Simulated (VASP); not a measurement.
Wanted: the native input for a VASP 6.6.1 run.

- Task: relaxation of cell and atoms
- Functional: PBE
- Potentials or basis: VASP PAW PBE potentials, release 64 (Al)
- Cutoff: 500 eV
- k mesh: 16 × 16 × 16
- Occupations: gaussian, width 0.05 eV
- Spin: no spin polarisation
- Dipole correction: no
- Further INCAR settings: ALGO = Normal; EDIFF = 1e-07; IBRION = 2; EDIFFG = -0.01; NSW = 80; ISIF = 3

The structure of Al lies in POSCAR:

```
Al
1.0
    0.0000000000      2.0200000000      2.0200000000
    2.0200000000      0.0000000000      2.0200000000
    2.0200000000      2.0200000000      0.0000000000
Al
1
Direct
    0.0000000000      0.0000000000      0.0000000000
```

One way to write it, as run:

INCAR

```
PREC = Accurate ; ENCUT = 500
EDIFF = 1E-7 ; ISMEAR = 0
SIGMA = 0.05 ; LREAL = F
LASPH = T ; NELM = 120
ALGO = Normal ; ISIF = 3
LWAVE = F ; LCHARG = F
GGA = PE ; IBRION = 2
NSW = 80 ; EDIFFG = -0.01
GGA_COMPAT = F ; NELMIN = 4
```

KPOINTS

```
regular mesh
0
Gamma
  16 16 16
```

Potentials or basis: VASP PAW PBE potentials, release 64 (Al).

Run with:

```bash
$ cat potpaw_PBE.64/Al/POTCAR > POTCAR
$ mpirun -np 1 vasp_std > vasp.out
```

Results of the run:

The pressure after relaxing is 0.0 GPa and the band gap on the k mesh is zero (an odd number of electrons rules out a gap without spin polarisation).

It took 7.2 s on 1 thread of Intel Xeon 8481C, with other jobs on the host, peak memory 0.14 GiB.
